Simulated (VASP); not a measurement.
# Bi2TeO4 (I4/mmm) in VASP: a series of runs

Runs on Bi2TeO4. Level: PBE. Tasks: single point.

Program: VASP 6.6.1. These are calculated values, not measurements. Logs are shortened: lines on timing, memory, paths and dates and some standing lists are left out, and cuts for length are marked.

## 1. The cell of the first run

It takes space group I4/mmm (No. 139, tetragonal). Conventional cell: a = 4.249 Å, b = 4.249 Å, c = 12.680 Å, α = 90.00°, β = 90.00°, γ = 90.00°. Within 3.2 Å of Bi (site symmetry 4mm) lie 8 O at 2.40 to 2.96 Å. Te (site symmetry 4/mmm) has 4 O at 2.12 Å within 2.8 Å. O (site symmetry mmm) has 2 Te at 2.12 Å within 2.8 Å. O (site symmetry -4m2) has 4 Bi at 2.40 Å and 6 O at 3.00 to 3.17 Å within 3.2 Å.

## 2. Single point, PBE

INCAR reads:

```
SYSTEM = Bi2TeO4
PREC = Accurate
ENCUT = 520
EDIFF = 1E-6
ISMEAR = 0
SIGMA = 0.15
LREAL = .FALSE.
LASPH = .TRUE.
NELM = 80
ALGO = Normal
ISIF = 2
LWAVE = .FALSE.
LCHARG = .FALSE.
GGA = PE
NBANDS = 39
```

KPOINTS reads:

```
Automatic mesh
0
G
  4 4 4
  0 0 0
```

POSCAR reads:

```
Bi2TeO4
1.0
   -2.1242558039      2.1242558039      6.3401446500
    2.1242558039     -2.1242558039      6.3401446500
    2.1242558039      2.1242558039     -6.3401446500
Bi Te O
2 1 4
Direct
    0.6624681712      0.6624681712      0.0000000000
    0.3375318288      0.3375318288      0.0000000000
    0.0000000000      0.0000000000      0.0000000000
    0.5000000000      0.0000000000      0.5000000000
    0.0000000000      0.5000000000      0.5000000000
    0.2500000000      0.7500000000      0.5000000000
    0.7500000000      0.2500000000      0.5000000000
```

Potentials or basis: VASP PAW PBE potentials, release 64 (Bi_d, Te, O).

Started as:

```
> cat potpaw_PBE.64/Bi_d/POTCAR potpaw_PBE.64/Te/POTCAR potpaw_PBE.64/O/POTCAR > POTCAR
> mpirun -np 1 vasp_std > vasp.out
```

OUTCAR:

```text
SYSTEM = Bi2TeO4
   PREC = Accurate
   ENCUT = 520
   EDIFF = 1E-6
   ISMEAR = 0
   LREAL = .FALSE.
   LASPH = .TRUE.
   NELM = 80
   ISIF = 2
   GGA = PE

 ion  position               nearest neighbor table
   1  0.662  0.662  0.000-   6 2.40   7 2.40   6 2.40   7 2.40   3 3.64   3 3.64   3 3.64   3 3.64
                             2 3.74   2 3.74   2 3.74   2 3.74
   2  0.338  0.338  0.000-   6 2.40   7 2.40   6 2.40   7 2.40   3 3.64   3 3.64   3 3.64   3 3.64
                             1 3.74   1 3.74   1 3.74   1 3.74
   3  0.000  0.000  0.000-   4 2.12   5 2.12   5 2.12   4 2.12   1 3.64   1 3.64   1 3.64   2 3.64
                             1 3.64   2 3.64   2 3.64   2 3.64
   4  0.500  0.000  0.500-   3 2.12   3 2.12
   5  0.000  0.500  0.500-   3 2.12   3 2.12
   6  0.250  0.750  0.500-   2 2.40   1 2.40   2 2.40   1 2.40
   7  0.750  0.250  0.500-   2 2.40   1 2.40   2 2.40   1 2.40

  LATTYP: Found a body centered tetragonal cell.
 ALAT       =     4.2485116078
 C/A-ratio  =     2.9846427339

  Lattice vectors:

 A1 = (  -2.1242558039,   2.1242558039,   6.3401446500)
 A2 = (   2.1242558039,  -2.1242558039,   6.3401446500)
 A3 = (   2.1242558039,   2.1242558039,  -6.3401446500)

Analysis of symmetry for initial positions (statically):
=====================================================================
 Subroutine PRICEL returns:
 Original cell was already a primitive cell.

 Routine SETGRP: Setting up the symmetry group for a
 body centered tetragonal supercell.

 Subroutine GETGRP returns: Found 16 space group operations
 (whereof 16 operations were pure point group operations)
 out of a pool of 16 trial point group operations.

The static configuration has the point symmetry D_4h.

Analysis of symmetry for dynamics (positions and initial velocities):
=====================================================================
 Subroutine PRICEL returns:
 Original cell was already a primitive cell.

 Routine SETGRP: Setting up the symmetry group for a
 body centered tetragonal supercell.

 Subroutine GETGRP returns: Found 16 space group operations
 (whereof 16 operations were pure point group operations)
 out of a pool of 16 trial point group operations.

The dynamic configuration has the point symmetry D_4h.

 Subroutine INISYM returns: Found 16 space group operations
 (whereof 16 operations are pure point group operations),
 and found     1 'primitive' translations

----------------------------------------------------------------------------------------

                                     Primitive cell

  volume of cell :     114.4387

  direct lattice vectors                    reciprocal lattice vectors
    -2.124255804  2.124255804  6.340144650     0.000000000  0.235376549  0.078862554
     2.124255804 -2.124255804  6.340144650     0.235376549  0.000000000  0.078862554
     2.124255804  2.124255804 -6.340144650     0.235376549  0.235376549  0.000000000

  length of vectors
     7.015864852  7.015864852  7.015864852     0.248236625  0.248236625  0.332872708

  position of ions in fractional coordinates (direct lattice)
     0.662468171  0.662468171  0.000000000
     0.337531829  0.337531829  0.000000000
     0.000000000  0.000000000  0.000000000
     0.500000000  0.000000000  0.500000000
     0.000000000  0.500000000  0.500000000
     0.250000000  0.750000000  0.500000000
     0.750000000  0.250000000  0.500000000

  ion indices of the primitive-cell ions
   primitive index   ion index
                 1           1
                 2           2
                 3           3
                 4           4
                 5           5
                 6           6
                 7           7

----------------------------------------------------------------------------------------

 KPOINTS: Automatic mesh

Automatic generation of k-mesh.
 Grid dimensions read from file:
 generate k-points for:    4    4    4

 Generating k-lattice:

  Cartesian coordinates                     Fractional coordinates (reciprocal lattice)
     0.000000000  0.058844137  0.019715639     0.250000000 -0.000000000  0.000000000
     0.058844137  0.000000000  0.019715639    -0.000000000  0.250000000  0.000000000
     0.058844137  0.058844137  0.000000000     0.000000000  0.000000000  0.250000000

  Length of vectors
     0.062059156  0.062059156  0.083218177

  Shift w.r.t. Gamma in fractional coordinates (k-lattice)
     0.000000000  0.000000000  0.000000000

 Subroutine IBZKPT returns following result:
 ===========================================

 Found     13 irreducible k-points:

 Following reciprocal coordinates:
            Coordinates               Weight
  0.000000  0.000000  0.000000      1.000000
  0.250000  0.000000 -0.000000      8.000000
  0.500000  0.000000 -0.000000      4.000000
  0.250000  0.250000 -0.000000      8.000000
  0.500000  0.250000 -0.000000     16.000000
 -0.250000  0.250000  0.000000      4.000000
  0.500000  0.500000 -0.000000      2.000000
  0.250000  0.250000  0.250000      2.000000
 -0.250000  0.250000  0.250000      4.000000
  0.500000  0.500000  0.250000      4.000000
 -0.250000  0.500000  0.250000      8.000000
 -0.250000 -0.250000  0.250000      2.000000
  0.500000  0.500000  0.500000      1.000000
   k-points           NKPTS =     13   k-points in BZ     NKDIM =     13   number of bands    NBANDS=     39
   number of dos      NEDOS =    301   number of ions     NIONS =      7
   total plane-waves  NPLWV = 157464
   dimension x,y,z NGX =    54 NGY =   54 NGZ =   54
   dimension x,y,z NGXF=   108 NGYF=  108 NGZF=  108
   ions per type =               2   1   4
   NGX,Y,Z   is equivalent  to a cutoff of  12.80, 12.80, 12.80 a.u.
   NGXF,Y,Z  is equivalent  to a cutoff of  25.59, 25.59, 25.59 a.u.
 SYSTEM =  Bi2TeO4
   PREC   = accura    normal or accurate (medium, high low for compatibility)
   ISTART =      0    job   : 0-new  1-cont  2-samecut
   ICHARG =      2    charge: 1-file 2-atom 10-const
   ISPIN  =      1    spin polarized calculation?
   LNONCOLLINEAR =      F non collinear calculations
   LSORBIT =      F    spin-orbit coupling
   LASPH  =      T    aspherical Exc in radial PAW
   ENCUT  =  520.0 eV  38.22 Ry    6.18 a.u.  13.04 13.04 13.04*2*pi/ulx,y,z
   NELM   =     80;   NELMIN=  2; NELMDL= -5     # of ELM steps
   EDIFF  = 0.1E-05   stopping-criterion for ELM
   LREAL  =      F    real-space projection
   EDIFFG = 0.1E-04   stopping-criterion for IOM
   NSW    =      0    number of steps for IOM
   IBRION =     -1    ionic relax: 0-MD 1-quasi-New 2-CG
   NFREE  =      0    steps in history (QN), initial steepest desc. (CG)
   ISIF   =      2    stress and relaxation
   ISYM   =      2    0-nonsym 1-usesym 2-fastsym
   POTIM  = 0.5000    time-step for ionic-motion
   TEBEG  =    0.0;   TEEND  =   0.0 temperature during run
   PSTRESS=    0.0 pullay stress
   NELECT =      60.0000    total number of electrons
   NUPDOWN=      -1.0000    fix difference up-down
   EMIN   =  10.00;   EMAX   =-10.00  energy-range for DOS
   EFERMI =   0.00;   METHOD = LEGACY
   ISMEAR =     0;   SIGMA  =   0.15  broadening in eV -4-tet -1-fermi 0-gaus
   EFERMI_NEDOS =   21; number of points for ismear=-14 and -15
   IALGO  =     38    algorithm
   IMIX   =      4    mixing-type and parameters
     AMIX     =   0.40;   BMIX     =  1.00
     AMIX_MAG =   1.60;   BMIX_MAG =  1.00
  volume/ion in A,a.u.               =      16.35       110.32
  Fermi-wavevector in a.u.,A,eV,Ry     =   1.320082  2.494594 23.709745  1.742617
  Thomas-Fermi vector in A             =   2.449934
   LORBIT       =      0    0 simple, 1 ext, 2 COOP (PROOUT), +10 PAW based schemes
   GGA     = PE    functional components
   LHFCALC =     F    Hartree Fock is set to
   AEXX    =    0.0000 exact exchange contribution
   IVDW    =     0    specifies the selected vdW correction
   LEPSILON=     F    determine dielectric tensor
   LRPA    =     F    only Hartree local field effects (RPA)
 non-spin polarized calculation
 Gauss-broadening in eV      SIGMA  =   0.15
  energy-cutoff  :      520.00
  volume of cell :      114.44
 maximum number of plane-waves:      3089
 NGX is ok and might be reduce to    54
   NGX = 27   NGY = 27   NGZ = 27

 number of electron      60.0000008 magnetization

 Free energy of the ion-electron system (eV)
  ---------------------------------------------------
  ext. energy  EPLUGINS =         0.00000000
  ---------------------------------------------------
  free energy    TOTEN  =       -36.85653063 eV

  energy without entropy =      -36.83845718  energy(sigma->0) =      -36.84749391

 E-fermi :   7.8693     XC(G=0): -10.6739

 val. band max:        7.7701225201   @ k =   0.2500   0.0000  -0.0000
 cond. band min:       7.8791759870   @ k =   0.5000   0.5000   0.5000
 fundamental gap:      0.1090534669
 Fermi energy:         7.8693478243

 k-point     1 :       0.0000    0.0000    0.0000
  band No.  band energies     occupation
      1     -16.3262      2.00000
      2     -16.2199      2.00000
      3     -16.2199      2.00000
      4     -16.2173      2.00000
      5     -16.2088      2.00000
      6     -16.1857      2.00000
[... 31 lines left out ...]
     38      14.8821      0.00000
     39      14.8821      0.00000

 k-point     2 :       0.2500    0.0000   -0.0000
  band No.  band energies     occupation
      1     -16.3135      2.00000
      2     -16.2275      2.00000
      3     -16.2197      2.00000
      4     -16.2106      2.00000
      5     -16.2015      2.00000
      6     -16.2001      2.00000
[... 31 lines left out ...]
     38      13.7522      0.00000
     39      15.3166      0.00000

 k-point     3 :       0.5000    0.0000   -0.0000
  band No.  band energies     occupation
      1     -16.2822      2.00000
      2     -16.2773      2.00000
      3     -16.2168      2.00000
      4     -16.2143      2.00000
      5     -16.2043      2.00000
      6     -16.1948      2.00000
[... 31 lines left out ...]
     38      13.1941      0.00000
     39      14.8853      0.00000

 k-point     4 :       0.2500    0.2500   -0.0000
  band No.  band energies     occupation
      1     -16.3121      2.00000
      2     -16.2568      2.00000
      3     -16.2112      2.00000
      4     -16.2044      2.00000
      5     -16.1928      2.00000
      6     -16.1903      2.00000
[... 31 lines left out ...]
     38      12.9382      0.00000
     39      15.1532      0.00000
[... 292 lines left out ...]
     38      13.7235      0.00000
     39      14.3246      0.00000

 k-point    12 :      -0.2500   -0.2500    0.2500
  band No.  band energies     occupation
      1     -16.3276      2.00000
      2     -16.2250      2.00000
      3     -16.2220      2.00000
      4     -16.2220      2.00000
      5     -16.2011      2.00000
      6     -16.1855      2.00000
[... 31 lines left out ...]
     38      14.8879      0.00000
     39      14.8879      0.00000

 k-point    13 :       0.5000    0.5000    0.5000
  band No.  band energies     occupation
      1     -16.3290      2.00000
      2     -16.2294      2.00000
      3     -16.2240      2.00000
      4     -16.2240      2.00000
      5     -16.1967      2.00000
      6     -16.1853      2.00000
[... 31 lines left out ...]
     38      14.8954      0.00000
     39      14.8954      0.00000

------------------------ aborting loop because EDIFF is reached ----------------------------------------

  FORCE on cell =-STRESS in cart. coord.  units (eV):
  Direction    XX          YY          ZZ          XY          YZ          ZX
  --------------------------------------------------------------------------------------
  -------------------------------------------------------------------------------------
  Total       -0.0622146     -0.0622146     -0.3278415      0.0000000      0.0000000      0.0000000
  in kB       -0.8710242     -0.8710242     -4.5898835      0.0000000      0.0000000      0.0000000
  external PRESSURE =      -2.1106440 kB  Pullay stress =       0.0000000 kB

 VOLUME and BASIS-vectors are now :
 -----------------------------------------------------------------------------
  energy-cutoff  :      520.00
  volume of cell :      114.44
      direct lattice vectors                 reciprocal lattice vectors
    -2.124255804  2.124255804  6.340144650     0.000000000  0.235376549  0.078862554
     2.124255804 -2.124255804  6.340144650     0.235376549  0.000000000  0.078862554
     2.124255804  2.124255804 -6.340144650     0.235376549  0.235376549  0.000000000

 POSITION                                       TOTAL-FORCE (eV/Angst)
 -----------------------------------------------------------------------------------
      0.00000      0.00000      8.40029         0.000000      0.000000     -0.067337
      0.00000      0.00000      4.28000        -0.000000     -0.000000      0.067337
      0.00000      0.00000      0.00000        -0.000000     -0.000000     -0.000000
      0.00000      2.12426      0.00000        -0.000000     -0.000000     -0.000000
      2.12426      0.00000      0.00000        -0.000000     -0.000000     -0.000000
      2.12426      0.00000      3.17007        -0.000000     -0.000000     -0.000000
      0.00000      2.12426      3.17007        -0.000000     -0.000000     -0.000000
 -----------------------------------------------------------------------------------
    total drift:                               -0.000000     -0.000000      0.000000

  FREE ENERGIE OF THE ION-ELECTRON SYSTEM (eV)
  ---------------------------------------------------
  free  energy   TOTEN  =       -36.8565306280 eV

  energy  without entropy=      -36.8384571822  energy(sigma->0) =      -36.84749391
```

It took 2 min on 1 thread of Intel Xeon 6975P-C (Granite Rapids), shared host; peak memory 0.38 GiB.

Results:

```
Free energy            : -36.8565 eV
Pressure               : -0.2 GPa
Largest force          : 0.067 eV/Å
Band gap on the k mesh : zero (bands 30 and 31 overlap by 0.01 eV)
```

Forces in eV/Å, atoms in the order of the input:
```
Bi   0.000  0.000 -0.067
Bi   0.000  0.000  0.067
Te   0.000  0.000  0.000
O    0.000  0.000  0.000
O    0.000  0.000  0.000
O    0.000  0.000  0.000
O    0.000  0.000  0.000
```

Levels at points of the mesh, in eV from the Fermi level:
```csv
k point,band 26,band 27,band 28,band 29,band 30,band 31,band 32,band 33,band 34,band 35
"(0.00, 0.00, 0.00)",-3.24,-3.20,-3.20,-2.88,-0.41,0.49,2.08,2.45,2.45,3.24
"(0.50, 0.00, 0.00)",-3.62,-2.60,-2.41,-1.59,-0.51,1.80,1.94,2.57,2.58,2.89
"(0.50, 0.50, 0.00)",-2.97,-2.67,-2.32,-2.18,-0.55,0.05,0.81,1.39,2.54,3.42
"(0.50, 0.50, 0.50)",-3.28,-3.28,-2.92,-2.66,-0.32,0.01,1.58,1.58,1.77,4.02
```

Caveat: the k points lie up to 0.39 Å⁻¹ apart; spin-orbit coupling is left out, which moves the levels of the heavy elements.

(Part 1 of 3 ends here.)

The gap in the log of VASP goes by the Fermi energy; the results here count the filled bands.